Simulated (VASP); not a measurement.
# ZnSe (F222) in VASP: further runs

ZnSe is run at these levels: PBE; tasks: single point.

All numbers are computed with VASP 6.6.1; they aren't measurements. Logs are shortened: lines on timing, memory, paths and dates and some standing lists are left out, and cuts for length are marked.

## Step 1: The cell of the first run

It takes space group F222 (No. 22, orthorhombic). Conventional cell: a = 5.646 Å, b = 5.732 Å, c = 5.818 Å, α = 90.00°, β = 90.00°, γ = 90.00°. Within 3.3 Å of Zn (site symmetry 222) lie 4 Se at 2.48 Å. Se (site symmetry 222) has 4 Zn at 2.48 Å within 3.3 Å.

## Step 2: Single point, PBE (strain +0.0150 x Voigt [1, -1, 0, 0, 0, 0])

INCAR

```
SYSTEM = ZnSe
PREC     = Accurate       ! precision mode
ENCUT    = 500            ! plane-wave cutoff, eV
EDIFF    = 1E-6           ! SCF threshold, eV
ISMEAR   = 0              ! smearing method
SIGMA    = 0.05           ! smearing width, eV
LREAL    = .False.        ! projectors in reciprocal space
LASPH    = .True.         ! aspherical terms in the spheres
NELM     = 120            ! most SCF steps
ALGO     = Normal         ! electronic algorithm
ISIF     = 2              ! what is computed and relaxed
LWAVE    = .False.        ! write WAVECAR
LCHARG   = .True.         ! write CHGCAR
GGA      = PE             ! functional
LELF     = .True.         ! ELF
LVHAR    = .True.       
NBANDS   = 16             ! bands
GGA_COMPAT= .False.
```

KPOINTS

```
Automatic mesh
0
Gamma
  8 8 8
  0 0 0
```

POSCAR

```
ZnSe
1.0
    0.0000000000      2.8229313393      2.8659201414
    2.9089089435      0.0000000000      2.8659201414
    2.9089089435      2.8229313393      0.0000000000
Zn Se
1 1
Direct
    0.0000000000      0.0000000000      0.0000000000
    0.7500000000      0.7500000000      0.7500000000
```

Potentials or basis: VASP PAW PBE potentials, release 64 (Zn, Se).

Command:

```console
$ cat potpaw_PBE.64/Zn/POTCAR potpaw_PBE.64/Se/POTCAR > POTCAR
$ mpirun -np 1 vasp_std > vasp.out
```

OUTCAR:

```text
SYSTEM = ZnSe
   PREC = Accurate
   ENCUT = 500
   EDIFF = 1E-6
   ISMEAR = 0
   LREAL = .False.
   LASPH = .True.
   NELM = 120
   ISIF = 2
   GGA = PE

 ion  position               nearest neighbor table
   1  0.000  0.000  0.000-   2 2.48   2 2.48   2 2.48   2 2.48
   2  0.750  0.750  0.750-   1 2.48   1 2.48   1 2.48   1 2.48

  LATTYP: Found a face centered orthorhombic cell.
 ALAT       =     5.6458626786
 B/A-ratio  =     1.0152284264
 C/A-ratio  =     1.0304568528

  Lattice vectors:

 A1 = (  -2.9089089435,   0.0000000000,  -2.8659201414)
 A2 = (  -2.9089089435,   2.8229313393,   0.0000000000)
 A3 = (   0.0000000000,   2.8229313393,  -2.8659201414)

Analysis of symmetry for initial positions (statically):
=====================================================================
 Subroutine PRICEL returns:
 Original cell was already a primitive cell.

 Routine SETGRP: Setting up the symmetry group for a
 face centered orthorhombic supercell.

 Subroutine GETGRP returns: Found  4 space group operations
 (whereof  4 operations were pure point group operations)
 out of a pool of  8 trial point group operations.

The static configuration has the point symmetry D_2 .

Analysis of symmetry for dynamics (positions and initial velocities):
=====================================================================
 Subroutine PRICEL returns:
 Original cell was already a primitive cell.

 Routine SETGRP: Setting up the symmetry group for a
 face centered orthorhombic supercell.

 Subroutine GETGRP returns: Found  4 space group operations
 (whereof  4 operations were pure point group operations)
 out of a pool of  8 trial point group operations.

The dynamic configuration has the point symmetry D_2 .

 Subroutine INISYM returns: Found  4 space group operations
 (whereof  4 operations are pure point group operations),
 and found     1 'primitive' translations

----------------------------------------------------------------------------------------

                                     Primitive cell

  volume of cell :      47.0679

  direct lattice vectors                    reciprocal lattice vectors
     0.000000000  2.822931339  2.865920141    -0.171885752  0.177120851  0.174464038
     2.908908944  0.000000000  2.865920141     0.171885752 -0.177120851  0.174464038
     2.908908944  2.822931339  0.000000000     0.171885752  0.177120851 -0.174464038

  length of vectors
     4.022740310  4.083533947  4.053479072     0.302248586  0.302248586  0.302248586

  position of ions in fractional coordinates (direct lattice)
     0.000000000  0.000000000  0.000000000
     0.750000000  0.750000000  0.750000000

  ion indices of the primitive-cell ions
   primitive index   ion index
                 1           1
                 2           2

----------------------------------------------------------------------------------------

 KPOINTS: Automatic mesh

Automatic generation of k-mesh.
 Grid dimensions read from file:
 generate k-points for:    8    8    8

 Generating k-lattice:

  Cartesian coordinates                     Fractional coordinates (reciprocal lattice)
    -0.021485719  0.022140106  0.021808005     0.125000000  0.000000000  0.000000000
     0.021485719 -0.022140106  0.021808005     0.000000000  0.125000000  0.000000000
     0.021485719  0.022140106 -0.021808005    -0.000000000 -0.000000000  0.125000000

  Length of vectors
     0.037781073  0.037781073  0.037781073

  Shift w.r.t. Gamma in fractional coordinates (k-lattice)
     0.000000000  0.000000000  0.000000000

 Subroutine IBZKPT returns following result:
 ===========================================

 Found     95 irreducible k-points:

 Following reciprocal coordinates:
            Coordinates               Weight
  0.000000  0.000000  0.000000      1.000000
  0.125000  0.000000  0.000000      8.000000
  0.250000  0.000000  0.000000      8.000000
  0.375000  0.000000  0.000000      8.000000
  0.500000  0.000000  0.000000      4.000000
  0.125000  0.125000  0.000000      2.000000
[... 16 lines left out ...]
  0.250000  0.000000  0.125000      8.000000
  0.375000  0.000000  0.125000      8.000000
 [... further k-points ...]
   k-points           NKPTS =     95   k-points in BZ     NKDIM =     95   number of bands    NBANDS=     16
   number of dos      NEDOS =    301   number of ions     NIONS =      2
   total plane-waves  NPLWV =  27000
   dimension x,y,z NGX =    30 NGY =   30 NGZ =   30
   dimension x,y,z NGXF=    60 NGYF=   60 NGZF=   60
   ions per type =               1   1
   NGX,Y,Z   is equivalent  to a cutoff of  12.40, 12.21, 12.30 a.u.
   NGXF,Y,Z  is equivalent  to a cutoff of  24.80, 24.43, 24.61 a.u.
 SYSTEM =  ZnSe
   PREC   = accura    normal or accurate (medium, high low for compatibility)
   ISTART =      0    job   : 0-new  1-cont  2-samecut
   ICHARG =      2    charge: 1-file 2-atom 10-const
   ISPIN  =      1    spin polarized calculation?
   LNONCOLLINEAR =      F non collinear calculations
   LSORBIT =      F    spin-orbit coupling
   LASPH  =      T    aspherical Exc in radial PAW
   ENCUT  =  500.0 eV  36.75 Ry    6.06 a.u.   7.33  7.45  7.39*2*pi/ulx,y,z
   NELM   =    120;   NELMIN=  2; NELMDL= -5     # of ELM steps
   EDIFF  = 0.1E-05   stopping-criterion for ELM
   LREAL  =      F    real-space projection
   EDIFFG = 0.1E-04   stopping-criterion for IOM
   NSW    =      0    number of steps for IOM
   IBRION =     -1    ionic relax: 0-MD 1-quasi-New 2-CG
   NFREE  =      0    steps in history (QN), initial steepest desc. (CG)
   ISIF   =      2    stress and relaxation
   ISYM   =      2    0-nonsym 1-usesym 2-fastsym
   POTIM  = 0.5000    time-step for ionic-motion
   TEBEG  =    0.0;   TEEND  =   0.0 temperature during run
   PSTRESS=    0.0 pullay stress
   NELECT =      18.0000    total number of electrons
   NUPDOWN=      -1.0000    fix difference up-down
   EMIN   =  10.00;   EMAX   =-10.00  energy-range for DOS
   EFERMI =   0.00;   METHOD = LEGACY
   ISMEAR =     0;   SIGMA  =   0.05  broadening in eV -4-tet -1-fermi 0-gaus
   EFERMI_NEDOS =   21; number of points for ismear=-14 and -15
   IALGO  =     38    algorithm
   IMIX   =      4    mixing-type and parameters
     AMIX     =   0.40;   BMIX     =  1.00
     AMIX_MAG =   1.60;   BMIX_MAG =  1.00
  volume/ion in A,a.u.               =      23.53       158.81
  Fermi-wavevector in a.u.,A,eV,Ry     =   1.188295  2.245551 19.212029  1.412044
  Thomas-Fermi vector in A             =   2.324427
   LORBIT       =      0    0 simple, 1 ext, 2 COOP (PROOUT), +10 PAW based schemes
   GGA     = PE    functional components
   LHFCALC =     F    Hartree Fock is set to
   AEXX    =    0.0000 exact exchange contribution
   IVDW    =     0    specifies the selected vdW correction
   LEPSILON=     F    determine dielectric tensor
   LRPA    =     F    only Hartree local field effects (RPA)
 non-spin polarized calculation
 Gauss-broadening in eV      SIGMA  =   0.05
  energy-cutoff  :      500.00
  volume of cell :       47.07
 maximum number of plane-waves:      1227
 NGX is ok and might be reduce to    30
   NGX = 15   NGY = 15   NGZ = 15

 number of electron      18.0000018 magnetization

 Free energy of the ion-electron system (eV)
  ---------------------------------------------------
  ext. energy  EPLUGINS =         0.00000000
  ---------------------------------------------------
  free energy    TOTEN  =        -6.03001715 eV

  energy without entropy =       -6.03001715  energy(sigma->0) =       -6.03001715

 E-fermi :   1.6412     XC(G=0):  -9.1698

 val. band max:        1.3821518431   @ k =   0.0000   0.0000   0.0000
 cond. band min:       2.4840751009   @ k =   0.0000   0.0000   0.0000
 fundamental gap:      1.1019232578
 Fermi energy:         1.6411810979

 k-point     1 :       0.0000    0.0000    0.0000
  band No.  band energies     occupation
      1     -11.7173      2.00000
      2      -5.1047      2.00000
      3      -5.0980      2.00000
      4      -5.0918      2.00000
      5      -4.7606      2.00000
      6      -4.7574      2.00000
[... 8 lines left out ...]
     15      12.4862      0.00000
     16      12.9384      0.00000

 k-point     2 :       0.1250    0.0000    0.0000
  band No.  band energies     occupation
      1     -11.6230      2.00000
      2      -5.0931      2.00000
      3      -5.0853      2.00000
      4      -5.0782      2.00000
      5      -4.7612      2.00000
      6      -4.7591      2.00000
[... 8 lines left out ...]
     15      11.9850      0.00000
     16      12.1435      0.00000

 k-point     3 :       0.2500    0.0000    0.0000
  band No.  band energies     occupation
      1     -11.3791      2.00000
      2      -5.0572      2.00000
      3      -5.0473      2.00000
      4      -5.0300      2.00000
      5      -4.7593      2.00000
      6      -4.7580      2.00000
[... 8 lines left out ...]
     15      11.7620      0.00000
     16      12.0681      0.00000

 k-point     4 :       0.3750    0.0000    0.0000
  band No.  band energies     occupation
      1     -11.1069      2.00000
      2      -5.0321      2.00000
      3      -5.0193      2.00000
      4      -4.8457      2.00000
      5      -4.7515      2.00000
      6      -4.7459      2.00000
[... 8 lines left out ...]
     15      12.7708      0.00000
     16      12.8542      0.00000

 k-point     5 :       0.5000    0.0000    0.0000
  band No.  band energies     occupation
      1     -10.9840      2.00000
      2      -5.0242      2.00000
      3      -5.0104      2.00000
      4      -4.7462      2.00000
      5      -4.7387      2.00000
      6      -4.6123      2.00000
[... 8 lines left out ...]
     15      14.1855      0.00000
     16      14.3951      0.00000

 k-point     6 :       0.1250    0.1250    0.0000
  band No.  band energies     occupation
      1     -11.5915      2.00000
      2      -5.1027      2.00000
      3      -5.0776      2.00000
      4      -5.0636      2.00000
      5      -4.7692      2.00000
      6      -4.7525      2.00000
[... 8 lines left out ...]
     15      12.4017      0.00000
     16      12.9030      0.00000
[... 267 lines left out ...]
 k-point    21 :       0.5000    0.5000    0.0000
  band No.  band energies     occupation
      1     -10.7353      2.00000
      2      -5.0502      2.00000
      3      -4.8782      2.00000
      4      -4.8549      2.00000
      5      -4.7156      2.00000
      6      -4.5922      2.00000
[... 8 lines left out ...]
     15      14.9774      0.00000
     16      15.4662      0.00000

 k-point    22 :       0.1250    0.0000    0.1250
  band No.  band energies     occupation
      1     -11.5882      2.00000
      2      -5.0976      2.00000
      3      -5.0776      2.00000
      4      -5.0704      2.00000
      5      -4.7673      2.00000
      6      -4.7533      2.00000
[... 8 lines left out ...]
     15      12.4853      0.00000
     16      12.7474      0.00000

 k-point    23 :       0.2500    0.0000    0.1250
  band No.  band energies     occupation
      1     -11.3910      2.00000
      2      -5.0798      2.00000
      3      -5.0420      2.00000
      4      -5.0320      2.00000
      5      -4.7717      2.00000
      6      -4.7464      2.00000
[... 8 lines left out ...]
     15      12.6918      0.00000
     16      13.3314      0.00000

 k-point    24 :       0.3750    0.0000    0.1250
  band No.  band energies     occupation
      1     -11.1243      2.00000
      2      -5.0322      2.00000
      3      -5.0109      2.00000
      4      -4.9261      2.00000
      5      -4.7520      2.00000
      6      -4.7374      2.00000
[... 8 lines left out ...]
     15      13.0256      0.00000
     16      13.5632      0.00000

 [... further k-points ...]

------------------------ aborting loop because EDIFF is reached ----------------------------------------

  FORCE on cell =-STRESS in cart. coord.  units (eV):
  Direction    XX          YY          ZZ          XY          YZ          ZX
  --------------------------------------------------------------------------------------
  -------------------------------------------------------------------------------------
  Total       -0.0849644      0.2181809      0.0773159      0.0000000      0.0000000      0.0000000
  in kB       -2.8921642      7.4268180      2.6318106      0.0000000      0.0000000      0.0000000
  external PRESSURE =       2.3888214 kB  Pullay stress =       0.0000000 kB

 VOLUME and BASIS-vectors are now :
 -----------------------------------------------------------------------------
  energy-cutoff  :      500.00
  volume of cell :       47.07
      direct lattice vectors                 reciprocal lattice vectors
     0.000000000  2.822931339  2.865920141    -0.171885752  0.177120851  0.174464038
     2.908908944  0.000000000  2.865920141     0.171885752 -0.177120851  0.174464038
     2.908908944  2.822931339  0.000000000     0.171885752  0.177120851 -0.174464038

 POSITION                                       TOTAL-FORCE (eV/Angst)
 -----------------------------------------------------------------------------------
      0.00000      0.00000      0.00000        -0.000000     -0.000000      0.000000
      4.36336      4.23440      4.29888         0.000000      0.000000      0.000000
 -----------------------------------------------------------------------------------
    total drift:                                0.000001     -0.000001      0.000001

  FREE ENERGIE OF THE ION-ELECTRON SYSTEM (eV)
  ---------------------------------------------------
  free  energy   TOTEN  =        -6.0300171529 eV

  energy  without entropy=       -6.0300171529  energy(sigma->0) =       -6.03001715
```

Wall time 55 s (1 thread of Intel Xeon Platinum 8259CL at 2.50GHz (Skylake/Cascade Lake), shared host); peak memory 0.22 GiB.

What came out:

- Free energy: -6.0300 eV
- Pressure: 0.2 GPa
- Band gap on the k mesh: 1.10 eV

Caveat: the cell differs from its parent crystal (strain +0.0150 x Voigt [1, -1, 0, 0, 0, 0]).

## Step 3: Single point, PBE (strain +0.0075 x Voigt [1, -1, 0, 0, 0, 0])

INCAR

```
PREC = Accurate ; ENCUT = 500
EDIFF = 1E-6 ; ISMEAR = 0
SIGMA = 0.05 ; LREAL = F
LASPH = T ; NELM = 120
ALGO = Normal ; ISIF = 2
LWAVE = F ; LCHARG = F
GGA = PE ; NBANDS = 16
GGA_COMPAT = F
```

KPOINTS

```
regular mesh
0
Gamma
  8 8 8
```

POSCAR

```
ZnSe
1.0
    0.0000000000      2.8444257403      2.8659201414
    2.8874145425      0.0000000000      2.8659201414
    2.8874145425      2.8444257403      0.0000000000
Zn Se
1 1
Direct
    0.0000000000      0.0000000000      0.0000000000
    0.7500000000      0.7500000000      0.7500000000
```

Potentials or basis: VASP PAW PBE potentials, release 64 (Zn, Se).

Command:

```console
$ cat potpaw_PBE.64/Zn/POTCAR potpaw_PBE.64/Se/POTCAR > POTCAR
$ mpirun -np 1 vasp_std > vasp.out
```

Run time: 58 s. Hardware: 1 thread of Intel Xeon Platinum 8259CL at 2.50GHz (Skylake/Cascade Lake), shared host; peak memory 0.22 GiB.

It converged, with:

```
Free energy            : -6.0317 eV
Pressure               : 0.2 GPa
Band gap on the k mesh : 1.13 eV
```

Stress tensor (GPa, compression positive):
```
-0.02  0.00  0.00
 0.00  0.49  0.00
 0.00  0.00  0.24
```

Levels at points of the mesh, in eV from the valence-band top:
```tsv
k point	band 6	band 7	band 8	band 9	band 10	band 11	band 12	band 13
(0.00, 0.00, 0.00)	-6.11	-0.05	-0.03	0.00	1.13	5.78	5.78	5.79
(0.50, 0.00, 0.00)	-5.97	-5.04	-0.88	-0.81	2.46	6.31	6.41	8.45
(0.50, 0.50, 0.00)	-5.95	-4.63	-2.11	-2.08	3.03	3.43	10.47	10.91
(0.50, 0.00, 0.50)	-5.94	-4.59	-2.14	-2.12	3.00	3.36	10.54	10.95
(0.00, 0.50, 0.50)	-5.96	-4.68	-2.06	-2.05	3.07	3.50	10.40	10.96
```

Caveat: the cell differs from its parent crystal (strain +0.0075 x Voigt [1, -1, 0, 0, 0, 0]).
